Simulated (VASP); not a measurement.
# Mn (Fm-3m) in VASP: notebook

Mn is run at these levels: PBE; tasks: single point.

Program: VASP 6.6.1. These are calculated values, not measurements. Logs are shortened: lines on timing, memory, paths and dates and some standing lists are left out, and cuts for length are marked.

### 1 The cell of the first run

It takes space group Fm-3m (No. 225, cubic). The conventional cell has a = 3.654 Å, b = 3.654 Å, c = 3.654 Å, α = 90.00°, β = 90.00°, γ = 90.00°. Mn (site symmetry m-3m) has 12 Mn at 2.58 Å within 3.4 Å.

This isn't the form of Mn at room conditions, which is a 58-atom cubic cell.

### 2 Single point, PBE, collinear spin, ferromagnetic start

The input, INCAR:

```
PREC = Accurate
ENCUT = 520
EDIFF = 1E-6
ISMEAR = 0
SIGMA = 0.05
LREAL = F
LASPH = T
NELM = 150
ALGO = Fast
ISIF = 2
LWAVE = F
LCHARG = F
ISPIN = 2
MAGMOM = 3.5
LORBIT = 11
LMAXMIX = 4
GGA = PE
NBANDS = 16
```

The input, KPOINTS:

```
Automatic mesh
0
Gamma
  20 20 20
```

The input, POSCAR:

```
Mn
1.0
    0.0000000000      1.8271482587      1.8271482587
    1.8271482587      0.0000000000      1.8271482587
    1.8271482587      1.8271482587      0.0000000000
Mn
1
Direct
    0.0000000000      0.0000000000      0.0000000000
```

Potentials or basis: VASP PAW PBE potentials, release 64 (Mn_pv).

Run with:

```sh
cat potpaw_PBE.64/Mn_pv/POTCAR > POTCAR
mpirun -np 1 vasp_std > vasp.out
```

OUTCAR:

```text
PREC = Accurate
   ENCUT = 520
   EDIFF = 1E-6
   ISMEAR = 0
   LREAL = F
   LASPH = T
   NELM = 150
   ISIF = 2
   ISPIN = 2
   LORBIT = 11
   GGA = PE

 ion  position               nearest neighbor table
   1  0.000  0.000  0.000-

  LATTYP: Found a face centered cubic cell.
 ALAT       =     3.6542965174

  Lattice vectors:

 A1 = (   0.0000000000,   1.8271482587,   1.8271482587)
 A2 = (   1.8271482587,   0.0000000000,   1.8271482587)
 A3 = (   1.8271482587,   1.8271482587,   0.0000000000)

Analysis of symmetry for initial positions (statically):
=====================================================================
 Subroutine PRICEL returns:
 Original cell was already a primitive cell.

 Routine SETGRP: Setting up the symmetry group for a
 face centered cubic supercell.

 Subroutine GETGRP returns: Found 48 space group operations
 (whereof 48 operations were pure point group operations)
 out of a pool of 48 trial point group operations.

The static configuration has the point symmetry O_h .

Analysis of symmetry for dynamics (positions and initial velocities):
=====================================================================
 Subroutine PRICEL returns:
 Original cell was already a primitive cell.

 Routine SETGRP: Setting up the symmetry group for a
 face centered cubic supercell.

 Subroutine GETGRP returns: Found 48 space group operations
 (whereof 48 operations were pure point group operations)
 out of a pool of 48 trial point group operations.

The dynamic configuration has the point symmetry O_h .

Analysis of structural, dynamic, and magnetic symmetry:
=====================================================================
 Subroutine PRICEL returns:
 Original cell was already a primitive cell.

 Routine SETGRP: Setting up the symmetry group for a
 face centered cubic supercell.

 Subroutine GETGRP returns: Found 48 space group operations
 (whereof 48 operations were pure point group operations)
 out of a pool of 48 trial point group operations.

The overall configuration has the point symmetry O_h .

 Subroutine INISYM returns: Found 48 space group operations
 (whereof 48 operations are pure point group operations),
 and found     1 'primitive' translations

----------------------------------------------------------------------------------------

                                     Primitive cell

  volume of cell :      12.1998

  direct lattice vectors                    reciprocal lattice vectors
     0.000000000  1.827148259  1.827148259    -0.273650481  0.273650481  0.273650481
     1.827148259  0.000000000  1.827148259     0.273650481 -0.273650481  0.273650481
     1.827148259  1.827148259  0.000000000     0.273650481  0.273650481 -0.273650481

  length of vectors
     2.583977848  2.583977848  2.583977848     0.473976537  0.473976537  0.473976537

  position of ions in fractional coordinates (direct lattice)
     0.000000000  0.000000000  0.000000000

  ion indices of the primitive-cell ions
   primitive index   ion index
                 1           1

----------------------------------------------------------------------------------------

 KPOINTS: Automatic mesh

Automatic generation of k-mesh.
 Grid dimensions read from file:
 generate k-points for:   20   20   20

 Generating k-lattice:

  Cartesian coordinates                     Fractional coordinates (reciprocal lattice)
    -0.013682524  0.013682524  0.013682524     0.050000000  0.000000000  0.000000000
     0.013682524 -0.013682524  0.013682524     0.000000000  0.050000000  0.000000000
     0.013682524  0.013682524 -0.013682524     0.000000000  0.000000000  0.050000000

  Length of vectors
     0.023698827  0.023698827  0.023698827

  Shift w.r.t. Gamma in fractional coordinates (k-lattice)
     0.000000000  0.000000000  0.000000000

 Subroutine IBZKPT returns following result:
 ===========================================

 Found    256 irreducible k-points:

 Following reciprocal coordinates:
            Coordinates               Weight
  0.000000  0.000000  0.000000      1.000000
  0.050000  0.000000  0.000000      8.000000
  0.100000  0.000000  0.000000      8.000000
  0.150000  0.000000  0.000000      8.000000
  0.200000  0.000000  0.000000      8.000000
  0.250000  0.000000  0.000000      8.000000
[... 16 lines left out ...]
 -0.400000  0.050000  0.000000     24.000000
 -0.350000  0.050000  0.000000     24.000000
 [... further k-points ...]
   k-points           NKPTS =    256   k-points in BZ     NKDIM =    256   number of bands    NBANDS=     16
   number of dos      NEDOS =    301   number of ions     NIONS =      1
   total plane-waves  NPLWV =   8000
   dimension x,y,z NGX =    20 NGY =   20 NGZ =   20
   dimension x,y,z NGXF=    40 NGYF=   40 NGZF=   40
   ions per type =               1
   NGX,Y,Z   is equivalent  to a cutoff of  12.87, 12.87, 12.87 a.u.
   NGXF,Y,Z  is equivalent  to a cutoff of  25.73, 25.73, 25.73 a.u.
 SYSTEM =  unknown system
   PREC   = accura    normal or accurate (medium, high low for compatibility)
   ISTART =      0    job   : 0-new  1-cont  2-samecut
   ICHARG =      2    charge: 1-file 2-atom 10-const
   ISPIN  =      2    spin polarized calculation?
   LNONCOLLINEAR =      F non collinear calculations
   LSORBIT =      F    spin-orbit coupling
   LASPH  =      T    aspherical Exc in radial PAW
   ENCUT  =  520.0 eV  38.22 Ry    6.18 a.u.   4.80  4.80  4.80*2*pi/ulx,y,z
   NELM   =    150;   NELMIN=  2; NELMDL= -5     # of ELM steps
   EDIFF  = 0.1E-05   stopping-criterion for ELM
   LREAL  =      F    real-space projection
   EDIFFG = 0.1E-04   stopping-criterion for IOM
   NSW    =      0    number of steps for IOM
   IBRION =     -1    ionic relax: 0-MD 1-quasi-New 2-CG
   NFREE  =      0    steps in history (QN), initial steepest desc. (CG)
   ISIF   =      2    stress and relaxation
   ISYM   =      2    0-nonsym 1-usesym 2-fastsym
   POTIM  = 0.5000    time-step for ionic-motion
   TEBEG  =    0.0;   TEEND  =   0.0 temperature during run
   PSTRESS=    0.0 pullay stress
   NELECT =      13.0000    total number of electrons
   NUPDOWN=      -1.0000    fix difference up-down
   EMIN   =  10.00;   EMAX   =-10.00  energy-range for DOS
   EFERMI =   0.00;   METHOD = LEGACY
   ISMEAR =     0;   SIGMA  =   0.05  broadening in eV -4-tet -1-fermi 0-gaus
   EFERMI_NEDOS =   21; number of points for ismear=-14 and -15
   IALGO  =     68    algorithm
   IMIX   =      4    mixing-type and parameters
     AMIX     =   0.40;   BMIX     =  1.00
     AMIX_MAG =   1.60;   BMIX_MAG =  1.00
  volume/ion in A,a.u.               =      12.20        82.33
  Fermi-wavevector in a.u.,A,eV,Ry     =   1.672138  3.159883 38.042516  2.796046
  Thomas-Fermi vector in A             =   2.757338
   LORBIT       =     11    0 simple, 1 ext, 2 COOP (PROOUT), +10 PAW based schemes
   GGA     = PE    functional components
   LHFCALC =     F    Hartree Fock is set to
   AEXX    =    0.0000 exact exchange contribution
   IVDW    =     0    specifies the selected vdW correction
   LEPSILON=     F    determine dielectric tensor
   LRPA    =     F    only Hartree local field effects (RPA)
 spin polarized calculation
 RMM-DIIS sequential band-by-band and
 Gauss-broadening in eV      SIGMA  =   0.05
  energy-cutoff  :      520.00
  volume of cell :       12.20
 maximum number of plane-waves:       342
   NGX =  9   NGY =  9   NGZ =  9

 number of electron      13.0000007 magnetization       0.1841194

 Free energy of the ion-electron system (eV)
  ---------------------------------------------------
  ext. energy  EPLUGINS =         0.00000000
  ---------------------------------------------------
  free energy    TOTEN  =        -8.77966524 eV

  energy without entropy =       -8.77772470  energy(sigma->0) =       -8.77869497

 E-fermi :   8.7834     XC(G=0): -13.2711

 val. band max:        8.7756773043   @ k =  -0.2500   0.2500   0.0500
 cond. band min:       8.7878046775   @ k =  -0.4500   0.2500   0.0500
 fundamental gap:      0.0121273732
 Fermi energy:         8.7833902290

 spin component 1

 k-point     1 :       0.0000    0.0000    0.0000
  band No.  band energies     occupation
      1     -39.0321      1.00000
      2     -39.0321      1.00000
      3     -39.0321      1.00000
      4       1.0468      1.00000
      5       7.7952      1.00000
      6       7.7952      1.00000
[... 8 lines left out ...]
     15      38.5350      0.00000
     16      39.1744      0.00000

 k-point     2 :       0.0500    0.0000    0.0000
  band No.  band energies     occupation
      1     -39.0444      1.00000
      2     -39.0337      1.00000
      3     -39.0337      1.00000
      4       1.1423      1.00000
      5       7.7579      1.00000
      6       7.8233      1.00000
[... 8 lines left out ...]
     15      38.6253      0.00000
     16      38.6253      0.00000
[... 387 lines left out ...]
      5       7.6473      1.00000
      6       7.7381      1.00000
[... 8 lines left out ...]
     15      36.6487      0.00000
     16      40.0808      0.00000

 k-point    24 :      -0.3500    0.0500    0.0000
  band No.  band energies     occupation
      1     -39.4434      1.00000
      2     -39.1010      1.00000
      3     -39.0848      1.00000
      4       4.5487      1.00000
      5       7.6996      1.00000
      6       7.7910      1.00000
[... 8 lines left out ...]
     15      36.8997      0.00000
     16      40.8108      0.00000

 [... further k-points ...]

 spin component 2

 k-point     1 :       0.0000    0.0000    0.0000
  band No.  band energies     occupation
      1     -38.8329      1.00000
      2     -38.8329      1.00000
      3     -38.8329      1.00000
      4       1.0850      1.00000
      5       7.8854      1.00000
      6       7.8854      1.00000
[... 8 lines left out ...]
     15      38.5738      0.00000
     16      39.1529      0.00000

 k-point     2 :       0.0500    0.0000    0.0000
  band No.  band energies     occupation
      1     -38.8453      1.00000
      2     -38.8345      1.00000
      3     -38.8345      1.00000
      4       1.1806      1.00000
      5       7.8477      1.00000
      6       7.9137      1.00000
[... 8 lines left out ...]
     15      38.6644      0.00000
     16      38.6644      0.00000
[... 387 lines left out ...]
      5       7.8534      1.00000
      6       7.9465      1.00000
[... 8 lines left out ...]
     15      36.7208      0.00000
     16      41.6822      0.00000

 k-point    24 :      -0.3500    0.0500    0.0000
  band No.  band energies     occupation
      1     -39.2473      1.00000
      2     -38.9023      1.00000
      3     -38.8860      1.00000
      4       4.6021      1.00000
      5       7.8000      1.00000
      6       7.9486      1.00000
[... 8 lines left out ...]
     15      36.9678      0.00000
     16      41.0900      0.00000

 [... further k-points ...]

------------------------ aborting loop because EDIFF is reached ----------------------------------------

  FORCE on cell =-STRESS in cart. coord.  units (eV):
  Direction    XX          YY          ZZ          XY          YZ          ZX
  --------------------------------------------------------------------------------------
  -------------------------------------------------------------------------------------
  Total       -2.0325694     -2.0325694     -2.0325694     -0.0000000     -0.0000000      0.0000000
  in kB     -266.9344399   -266.9344399   -266.9344399     -0.0000000     -0.0000000      0.0000000
  external PRESSURE =    -266.9344399 kB  Pullay stress =       0.0000000 kB

 VOLUME and BASIS-vectors are now :
 -----------------------------------------------------------------------------
  energy-cutoff  :      520.00
  volume of cell :       12.20
      direct lattice vectors                 reciprocal lattice vectors
     0.000000000  1.827148259  1.827148259    -0.273650481  0.273650481  0.273650481
     1.827148259  0.000000000  1.827148259     0.273650481 -0.273650481  0.273650481
     1.827148259  1.827148259  0.000000000     0.273650481  0.273650481 -0.273650481

 POSITION                                       TOTAL-FORCE (eV/Angst)
 -----------------------------------------------------------------------------------
      0.00000      0.00000      0.00000         0.000000      0.000000      0.000000
 -----------------------------------------------------------------------------------
    total drift:                                0.000000     -0.000000      0.000000

  FREE ENERGIE OF THE ION-ELECTRON SYSTEM (eV)
  ---------------------------------------------------
  free  energy   TOTEN  =        -8.7796652429 eV

  energy  without entropy=       -8.7777247009  energy(sigma->0) =       -8.77869497

 total charge

# of ion       s       p       d       tot
------------------------------------------
    1        0.380   6.327   5.048  11.754

 magnetization (x)

# of ion       s       p       d       tot
------------------------------------------
    1       -0.000   0.001   0.180   0.180
```

Wall time 84 s (1 thread of Intel Xeon 6975P-C (Granite Rapids), shared host); peak memory 0.19 GiB.

Results:

```yaml
Free_energy: -8.7797 eV
Pressure: -26.7 GPa
Net_moment: 0.18 μB per cell
Site_moments: Mn +0.18 μB
Valence_electrons_inside_the_program's_atomic_spheres: Mn 11.75
```

Levels at points of the mesh, in eV from the Fermi level:
Spin up:
| k point | band 4 | band 5 | band 6 | band 7 | band 8 | band 9 | band 10 | band 11 |
| --- | --- | --- | --- | --- | --- | --- | --- | --- |
| (0.00, 0.00, 0.00) | -7.74 | -0.99 | -0.99 | -0.99 | 0.30 | 0.30 | 20.54 | 25.46 |
| (0.50, 0.00, 0.00) | -3.96 | -1.14 | -1.14 | 0.38 | 1.33 | 1.33 | 7.69 | 19.39 |
| (0.50, 0.50, 0.00) | -4.07 | -3.30 | 1.23 | 1.63 | 1.63 | 3.08 | 10.73 | 14.54 |
Spin down:
```tsv
k point	band 4	band 5	band 6	band 7	band 8	band 9
(0.00, 0.00, 0.00)	-7.70	-0.90	-0.90	-0.90	0.62	0.62
(0.50, 0.00, 0.00)	-3.90	-0.93	-0.93	0.41	1.52	1.52
(0.50, 0.50, 0.00)	-3.87	-3.23	1.56	1.73	1.73	3.12
```

Caveat: the cell stands under tension.

### 3 Single point, PBE, collinear spin, antiferromagnetic start

The input, INCAR:

```
SYSTEM = Mn
PREC     = Accurate       ! precision mode
ENCUT    = 520            ! plane-wave cutoff, eV
EDIFF    = 1E-7           ! SCF threshold, eV
ISMEAR   = 0              ! smearing method
SIGMA    = 0.05           ! smearing width, eV
LREAL    = .FALSE.        ! projectors in reciprocal space
LASPH    = .TRUE.         ! aspherical terms in the spheres
NELM     = 150            ! most SCF steps
ALGO     = Normal         ! electronic algorithm
ISIF     = 2              ! what is computed and relaxed
LWAVE    = .FALSE.        ! write WAVECAR
LCHARG   = .FALSE.        ! write CHGCAR
ISPIN    = 2              ! spin polarisation
MAGMOM   = 3.5 -3.5       ! initial moments
LORBIT   = 11             ! projections on sites
LMAXMIX  = 4              ! l up to which the mixer works
GGA      = PE             ! functional
NBANDS   = 24             ! bands
```

The input, KPOINTS:

```
regular mesh
0
G
  20 20 10
  0 0 0
```

The input, POSCAR:

```
Mn
1.0
    0.0000000000      1.7510215378      1.7510215378
    3.5020430756      1.7510215378      1.7510215378
    3.5020430756      3.5020430756      0.0000000000
Mn
2
Direct
    0.0000000000      0.0000000000      0.0000000000
    0.0000000000      0.0000000000      0.5000000000
```

Potentials or basis: VASP PAW PBE potentials, release 64 (Mn_pv).

Run with:

```sh
cat potpaw_PBE.64/Mn_pv/POTCAR > POTCAR
mpirun -np 1 vasp_std > vasp.out
```

Wall time 6.2 min (1 thread of Intel Xeon 6975P-C (Granite Rapids), shared host); peak memory 0.38 GiB.

It converged, with:

- Free energy: -17.8798 eV
- Pressure: 8.7 GPa
- Band gap on the k mesh: zero (filled and empty bands overlap)
- Net moment: 0.00 μB per cell
- Site moments: Mn +1.31, -1.31 μB
- Valence electrons inside the program's atomic spheres: Mn 11.99

Stress tensor (GPa, compression positive):
```
 5.34  0.00  0.00
 0.00 10.34  0.00
 0.00  0.00 10.34
```

Levels at points of the mesh, in eV from the Fermi level:
Spin up:
| k point | band 9 | band 10 | band 11 | band 12 | band 13 | band 14 | band 15 | band 16 | band 17 | band 18 |
| --- | --- | --- | --- | --- | --- | --- | --- | --- | --- | --- |
| (0.00, 0.00, 0.00) | -3.87 | -1.16 | -1.16 | -0.96 | 0.28 | 0.70 | 2.27 | 2.27 | 2.29 | 3.56 |
| (0.50, 0.00, 0.00) | -1.60 | -1.47 | -1.09 | -0.73 | 0.49 | 0.57 | 1.53 | 1.96 | 2.06 | 2.23 |
| (0.50, 0.50, 0.00) | -3.89 | -3.89 | 1.51 | 1.69 | 2.18 | 2.20 | 2.20 | 2.66 | 3.57 | 3.57 |
| (0.00, 0.00, 0.50) | -2.58 | -2.35 | -1.65 | -1.32 | -0.83 | -0.02 | 0.69 | 1.25 | 3.23 | 4.10 |
| (0.50, 0.00, 0.50) | -2.56 | -2.56 | -1.67 | -1.67 | -0.23 | 1.14 | 1.69 | 2.66 | 9.96 | 9.96 |
| (0.00, 0.50, 0.50) | -2.93 | -2.15 | -0.99 | -0.34 | -0.34 | 0.16 | 0.44 | 0.88 | 0.88 | 2.09 |
Spin down:
| k point | band 9 | band 10 | band 11 | band 12 | band 13 | band 14 | band 15 | band 16 | band 17 | band 18 |
| --- | --- | --- | --- | --- | --- | --- | --- | --- | --- | --- |
| (0.00, 0.00, 0.00) | -3.87 | -1.16 | -1.16 | -0.96 | 0.28 | 0.70 | 2.27 | 2.27 | 2.29 | 3.56 |
| (0.50, 0.00, 0.00) | -1.60 | -1.47 | -1.09 | -0.73 | 0.49 | 0.57 | 1.53 | 1.96 | 2.06 | 2.23 |
| (0.50, 0.50, 0.00) | -3.89 | -3.89 | 1.51 | 1.69 | 2.18 | 2.20 | 2.20 | 2.66 | 3.57 | 3.57 |
| (0.00, 0.00, 0.50) | -2.58 | -2.35 | -1.65 | -1.32 | -0.83 | -0.02 | 0.69 | 1.25 | 3.23 | 4.10 |
| (0.50, 0.00, 0.50) | -2.56 | -2.56 | -1.67 | -1.67 | -0.23 | 1.14 | 1.69 | 2.66 | 9.96 | 9.96 |
| (0.00, 0.50, 0.50) | -2.93 | -2.15 | -0.99 | -0.34 | -0.34 | 0.16 | 0.44 | 0.88 | 0.88 | 2.09 |

Caveat: the stress differs along the axes, from 5 to 10 GPa; the antiferromagnetic order is the one typed at the start, and another may lie lower.
